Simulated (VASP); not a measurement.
# BaO (Fm-3m) in VASP: single point with PBE

Aim: the single point of BaO with PBE.

All numbers are computed with VASP 6.6.1; they aren't measurements. Logs are shortened: lines on timing, memory, paths and dates and some standing lists are left out, and cuts for length are marked.

## (1) The cell of the first run

Symmetry: Fm-3m, No. 225, cubic system. Conventional cell: a = 5.573 Å, b = 5.573 Å, c = 5.573 Å, α = 90.00°, β = 90.00°, γ = 90.00°. Within 3.7 Å of Ba (site symmetry m-3m) lie 6 O at 2.79 Å. Within 3.7 Å of O (site symmetry m-3m) lie 6 Ba at 2.79 Å.

## (2) Single point, PBE

Input file INCAR:

```
SYSTEM = BaO
PREC = Accurate
ENCUT = 1340
EDIFF = 1E-6
ISMEAR = 0
SIGMA = 0.02
LREAL = .FALSE.
LASPH = .TRUE.
NELM = 120
ALGO = Normal
ISIF = 2
LWAVE = .FALSE.
LCHARG = .TRUE.
GGA = PE
LELF = .TRUE.
LVHAR = .TRUE.
NBANDS = 15
GGA_COMPAT = .FALSE.
```

Input file KPOINTS:

```
regular mesh
0
G
  8 8 8
  0 0 0
```

Input file POSCAR:

```
BaO
1.0
    0.0000000000      2.7867147514      2.7867147514
    2.7867147514      0.0000000000      2.7867147514
    2.7867147514      2.7867147514      0.0000000000
Ba O
1 1
Direct
    0.0000000000      0.0000000000      0.0000000000
    0.5000000000      0.5000000000      0.5000000000
```

Potentials or basis: VASP PAW PBE potentials, release 64 (Ba_sv, O_h).

Run with:

```bash
cat potpaw_PBE.64/Ba_sv/POTCAR potpaw_PBE.64/O_h/POTCAR > POTCAR
mpirun -np 1 vasp_std > vasp.out
```

OUTCAR:

```text
SYSTEM = BaO
   PREC = Accurate
   ENCUT = 1340
   EDIFF = 1E-6
   ISMEAR = 0
   LREAL = .FALSE.
   LASPH = .TRUE.
   NELM = 120
   ISIF = 2
   GGA = PE

 ion  position               nearest neighbor table
   1  0.000  0.000  0.000-   2 2.79   2 2.79   2 2.79   2 2.79   2 2.79   2 2.79
   2  0.500  0.500  0.500-   1 2.79   1 2.79   1 2.79   1 2.79   1 2.79   1 2.79

  LATTYP: Found a face centered cubic cell.
 ALAT       =     5.5734295028

  Lattice vectors:

 A1 = (   0.0000000000,   2.7867147514,   2.7867147514)
 A2 = (   2.7867147514,   0.0000000000,   2.7867147514)
 A3 = (   2.7867147514,   2.7867147514,   0.0000000000)

Analysis of symmetry for initial positions (statically):
=====================================================================
 Subroutine PRICEL returns:
 Original cell was already a primitive cell.

 Routine SETGRP: Setting up the symmetry group for a
 face centered cubic supercell.

 Subroutine GETGRP returns: Found 48 space group operations
 (whereof 48 operations were pure point group operations)
 out of a pool of 48 trial point group operations.

The static configuration has the point symmetry O_h .

Analysis of symmetry for dynamics (positions and initial velocities):
=====================================================================
 Subroutine PRICEL returns:
 Original cell was already a primitive cell.

 Routine SETGRP: Setting up the symmetry group for a
 face centered cubic supercell.

 Subroutine GETGRP returns: Found 48 space group operations
 (whereof 48 operations were pure point group operations)
 out of a pool of 48 trial point group operations.

The dynamic configuration has the point symmetry O_h .

 Subroutine INISYM returns: Found 48 space group operations
 (whereof 48 operations are pure point group operations),
 and found     1 'primitive' translations

----------------------------------------------------------------------------------------

                                     Primitive cell

  volume of cell :      43.2820

  direct lattice vectors                    reciprocal lattice vectors
     0.000000000  2.786714751  2.786714751    -0.179422741  0.179422741  0.179422741
     2.786714751  0.000000000  2.786714751     0.179422741 -0.179422741  0.179422741
     2.786714751  2.786714751  0.000000000     0.179422741  0.179422741 -0.179422741

  length of vectors
     3.941009796  3.941009796  3.941009796     0.310769304  0.310769304  0.310769304

  position of ions in fractional coordinates (direct lattice)
     0.000000000  0.000000000  0.000000000
     0.500000000  0.500000000  0.500000000

  ion indices of the primitive-cell ions
   primitive index   ion index
                 1           1
                 2           2

----------------------------------------------------------------------------------------
[... 87 lines left out ...]
   IALGO  =     38    algorithm
   IMIX   =      4    mixing-type and parameters
     AMIX     =   0.40;   BMIX     =  1.00
     AMIX_MAG =   1.60;   BMIX_MAG =  1.00
  volume/ion in A,a.u.               =      21.64       146.04
  Fermi-wavevector in a.u.,A,eV,Ry     =   1.174931  2.220297 18.782333  1.380463
  Thomas-Fermi vector in A             =   2.311320
   LORBIT       =      0    0 simple, 1 ext, 2 COOP (PROOUT), +10 PAW based schemes
   GGA     = PE    functional components
   LHFCALC =     F    Hartree Fock is set to
   AEXX    =    0.0000 exact exchange contribution
   IVDW    =     0    specifies the selected vdW correction
   LEPSILON=     F    determine dielectric tensor
   LRPA    =     F    only Hartree local field effects (RPA)
 non-spin polarized calculation
 Gauss-broadening in eV      SIGMA  =   0.02
  energy-cutoff  :     1340.00
  volume of cell :       43.28
 maximum number of plane-waves:      4909
   NGX = 23   NGY = 23   NGZ = 23

 number of electron      15.9999999 magnetization

 Free energy of the ion-electron system (eV)
  ---------------------------------------------------
  ext. energy  EPLUGINS =         0.00000000
  ---------------------------------------------------
  free energy    TOTEN  =       -11.81183454 eV

  energy without entropy =      -11.81183454  energy(sigma->0) =      -11.81183454

 E-fermi :   2.0889     XC(G=0):  -9.5355

 val. band max:        1.9250707419   @ k =   0.5000   0.5000   0.0000
 cond. band min:       3.9629695904   @ k =   0.5000   0.5000   0.0000
 fundamental gap:      2.0378988486
 Fermi energy:         2.0889468355

 k-point     1 :       0.0000    0.0000    0.0000
  band No.  band energies     occupation
      1     -23.9855      2.00000
      2     -13.0338      2.00000
      3      -8.5356      2.00000
      4      -8.5356      2.00000
      5      -8.5356      2.00000
      6       1.6306      2.00000
      7       1.6306      2.00000
      8       1.6306      2.00000
      9       5.3971      0.00000
     10       6.6190      0.00000
     11       6.6190      0.00000
     12       6.6190      0.00000
     13       8.8385      0.00000
     14       8.8385      0.00000
[... 401 lines left out ...]
      2     -13.5565      2.00000
      3      -9.1253      2.00000
      4      -9.1227      2.00000
      5      -8.6440      2.00000
      6       0.4616      2.00000
      7       1.0432      2.00000
      8       1.1119      2.00000
      9       6.7655      0.00000
     10       7.3651      0.00000
     11       9.6677      0.00000
     12       9.7177      0.00000
     13      11.8673      0.00000
     14      13.5535      0.00000
     15      13.9068      0.00000

 [... further k-points ...]

------------------------ aborting loop because EDIFF is reached ----------------------------------------

  FORCE on cell =-STRESS in cart. coord.  units (eV):
  Direction    XX          YY          ZZ          XY          YZ          ZX
  --------------------------------------------------------------------------------------
  -------------------------------------------------------------------------------------
  Total        0.4070323      0.4070323      0.4070323      0.0000000      0.0000000     -0.0000000
  in kB       15.0671773     15.0671773     15.0671773      0.0000000      0.0000000     -0.0000000
  external PRESSURE =      15.0671773 kB  Pullay stress =       0.0000000 kB

 VOLUME and BASIS-vectors are now :
 -----------------------------------------------------------------------------
  energy-cutoff  :     1340.00
  volume of cell :       43.28
      direct lattice vectors                 reciprocal lattice vectors
     0.000000000  2.786714751  2.786714751    -0.179422741  0.179422741  0.179422741
     2.786714751  0.000000000  2.786714751     0.179422741 -0.179422741  0.179422741
     2.786714751  2.786714751  0.000000000     0.179422741  0.179422741 -0.179422741

 POSITION                                       TOTAL-FORCE (eV/Angst)
 -----------------------------------------------------------------------------------
      0.00000      0.00000      0.00000        -0.000000     -0.000000     -0.000000
      2.78671      2.78671      2.78671         0.000000      0.000000      0.000000
 -----------------------------------------------------------------------------------
    total drift:                               -0.000000     -0.000000     -0.000000

  FREE ENERGIE OF THE ION-ELECTRON SYSTEM (eV)
  ---------------------------------------------------
  free  energy   TOTEN  =       -11.8118345353 eV

  energy  without entropy=      -11.8118345353  energy(sigma->0) =      -11.81183454
```

OSZICAR:

```text
N       E                     dE             d eps       ncg     rms          rms(c)
DAV:   1     0.144575290658E+03    0.14458E+03   -0.13305E+04   870   0.208E+03
DAV:   2    -0.122461205164E+01   -0.14580E+03   -0.12688E+03  1207   0.274E+02
DAV:   3    -0.141563686610E+02   -0.12932E+02   -0.12706E+02  1180   0.833E+01
DAV:   4    -0.144083576289E+02   -0.25199E+00   -0.25192E+00   971   0.121E+01
DAV:   5    -0.144135450314E+02   -0.51874E-02   -0.51872E-02  1122   0.169E+00    0.970E+00
DAV:   6    -0.120655143057E+02    0.23480E+01   -0.86654E+00  1073   0.212E+01    0.626E+00
DAV:   7    -0.118340815650E+02    0.23143E+00   -0.73767E-01  1004   0.715E+00    0.230E+00
DAV:   8    -0.118148020765E+02    0.19279E-01   -0.14544E-01   975   0.421E+00    0.497E-01
DAV:   9    -0.118101978414E+02    0.46042E-02   -0.10652E-02  1178   0.100E+00    0.191E-01
DAV:  10    -0.118117971869E+02   -0.15993E-02   -0.33300E-03   919   0.570E-01    0.356E-02
DAV:  11    -0.118118220228E+02   -0.24836E-04   -0.18377E-04  1094   0.113E-01    0.221E-02
DAV:  12    -0.118118318950E+02   -0.98722E-05   -0.33502E-05   975   0.673E-02    0.482E-03
DAV:  13    -0.118118340029E+02   -0.21079E-05   -0.48204E-06  1148   0.220E-02    0.312E-03
DAV:  14    -0.118118345353E+02   -0.53241E-06   -0.26524E-06   926   0.175E-02
   1 F= -.11811835E+02 E0= -.11811835E+02  d E =-.459679E-33
```

stdout:

```text
POSCAR found type information on POSCAR BaO
 POSCAR found :  2 types and       2 ions
 scaLAPACK will be used
 LDA part: xc-table for (Slater+PW92), standard interpolation
 POSCAR, INCAR and KPOINTS ok, starting setup
 FFT: planning ... GRIDC
 FFT: planning ... GRID_SOFT
 FFT: planning ... GRID
 WAVECAR not read
 entering main loop
```

It took 4.6 min on 1 thread of AMD EPYC, shared host; peak memory 0.33 GiB.

Results:

```
Free energy            : -11.8118 eV
Pressure               : 1.5 GPa
Band gap on the k mesh : 2.04 eV
```

Caveat: spin-orbit coupling is left out, which moves the levels of the heavy elements. A k mesh can miss the band edges.
